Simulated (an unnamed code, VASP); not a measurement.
Al3Cu in VASP and in the unnamed code

The input POSCAR:

```
Al3Cu
1.0
    2.7556511709      0.0068593713      0.0121407218
    0.0068593713      2.8282971855      0.0047033599
    0.0328311123      0.0127188925      7.5882174053
Al Cu
3 1
Direct
   -0.0228853893     -0.0222252180      0.4968470408
    0.4830251217      0.4898903899      0.2382610015
    0.4760903076      0.5384974517      0.7670720734
    0.0095014776      0.0128975920      0.0065834851
```

The input INCAR.step1:

```
SYSTEM = Al3Cu
PREC = Accurate ; ENCUT = 520
ISMEAR = 0 ; SIGMA = 0.1
LREAL = .False. ; LASPH = .True.
NELM = 80 ; NBANDS = 18
GGA = PE ; ALGO = Normal
EDIFF = 1E-4 ; LWAVE = .True.
LCHARG = .False.
```

Contents of INCAR.step2:

```
SYSTEM = Al3Cu
PREC = Accurate ; ENCUT = 520
EDIFF = 1E-7 ; ISMEAR = 0
SIGMA = 0.1 ; LREAL = .False.
LASPH = .True. ; NELM = 80
ALGO = Normal ; ISIF = 2
LWAVE = .False. ; LCHARG = .False.
METAGGA = R2SCAN ; LMIXTAU = .True.
NBANDS = 18 ; ISTART = 1
```

Contents of KPOINTS:

```
regular mesh
0
Gamma
  2 2 1
  0 0 0
```

Input for the unnamed code:

```yaml
crystal:
  lattice:
    - [2.7556511709, 0.0068593713, 0.0121407218]
    - [0.0068593713, 2.8282971855, 0.0047033599]
    - [0.0328311123, 0.0127188925, 7.5882174053]
  atoms:
    - { symbol: Al, position: [-0.0228853893, -0.022225218, 0.4968470408] }
    - { symbol: Al, position: [0.4830251217, 0.4898903899, 0.2382610015] }
    - { symbol: Al, position: [0.4760903076, 0.5384974517, 0.7670720734] }
    - { symbol: Cu, position: [0.0095014776, 0.012897592, 0.0065834851] }
basis:
  ecutwfc: 500
kpoints:
  mp_grid: { grid: [2, 2, 1] }
hamiltonian:
  xc: r2scan
scf:
  occupations: { method: gaussian, width: 0.1 }
output:
  forces: true
  stress: true
  eigenvalues: true
```

Change from the starting cell: kmesh displaced: [2, 2, 1] Gamma-centred.

Alike in both runs: task single point; functional r2SCAN; k mesh 2 × 2 × 1; occupations gaussian, width 0.1 eV; no spin polarisation.

|  | VASP | unnamed code |
| --- | --- | --- |
| version | VASP 6.6.1 | unnamed code |
| potentials or method | VASP PAW PBE potentials, release 64 (Al, Cu), cutoff 520 eV | scalar-relativistic, plane waves, PAW |
| valence electrons in the cell | 20 | 28 |

|  | VASP | unnamed code | unnamed code less VASP |
| --- | --- | --- | --- |
| gap on the k mesh at the Fermi level (eV) | none | none | - |
| pressure (GPa) | 1.6 | 1.8 | +0.19 |
| traceless stress, the component that is largest in VASP (GPa) | -20.84 | -20.87 | -0.032 |
| rms of the force components (eV/Å) | 0.144 | 0.142 | -0.0018 |

VASP's potentials were made for PBE, not for r2SCAN. Atom by atom the forces differ by 0.010 eV/Å (rms over components). A gap of «none» marks a metal or a gap that the smearing closes. VASP's potentials hold 20 valence electrons a cell and the unnamed code's 28, so a difference there can come from the potentials and not from the codes.

The k mesh is coarse, so the values compare programs but aren't converged.

How long it took:

|  | VASP | unnamed code |
| --- | --- | --- |
| wall time | not given | 9.9 s |
| run on | 1 core | 1 thread |
| processor | Intel Xeon 8259CL | AMD EPYC (Zen 3) |
| launch command | `mpirun -np 1 vasp_std > vasp.out` | `dft run input.yaml --threads 1 --pin off --max-ram 2560MiB --backend cpu --events-out ev --progress --plain --runs-dir out` |

Each run was timed once on a shared host, so it is rough. A run may also have computed things that aren't shown. The unnamed code was a development build.
